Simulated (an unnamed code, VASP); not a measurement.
One calculation of ZrB, two programs

```xyz
6
Lattice="3.4762 0.0000 0.0000 -1.7381 3.0104 0.0000 0.0000 0.0000 8.4910" Properties=species:S:1:pos:R:3 pbc="T T T"
Zr    0.0000    0.0000    0.0000
Zr    0.0000    2.0070    2.8303
Zr    1.7381    1.0035    5.6606
B     1.7381    1.0035    1.4152
B     0.0000    0.0000    4.2455
B     0.0000    2.0070    7.0758
```

Alike in both runs: functional r2SCAN; k mesh 12 × 12 × 4; occupations gaussian, width 0.1 eV; no spin polarisation.

The unnamed code relaxed the structure, and its values are those at the end. VASP's run is a single point on that final structure, the one shown.

|  | VASP | unnamed code |
| --- | --- | --- |
| version | VASP 6.6.1 | unnamed code |
| potentials or method | VASP PAW PBE potentials, release 64 (Zr_sv, B) | scalar-relativistic, plane waves, PAW |
| plane-wave cutoff (eV) | 520 | 500 |
| valence electrons in the cell | 45 | 45 |

```tsv
	VASP	unnamed code	unnamed code less VASP
gap on the k mesh at the Fermi level (eV)	none	none	-
pressure (GPa)	0.1	0.0	-0.05
```

VASP's potentials were made for PBE, not for r2SCAN. A gap of «none» marks a metal or a gap that the smearing closes. The functional is the same, so the differences come from potentials, cutoffs and numerics.

Time and hardware:

- unnamed code: 81 s of wall time on 1 thread of an Intel Xeon Platinum 8488C (Sapphire Rapids), started by `dft run input.yaml --threads 1 --pin off --max-ram 2560MiB --backend cpu --events-out ev --progress --plain --runs-dir out`.

Each run was timed once on a host shared with other jobs, which can slow it. The unnamed code's time covers its whole relaxation, of 4 steps. The unnamed code was a development build.
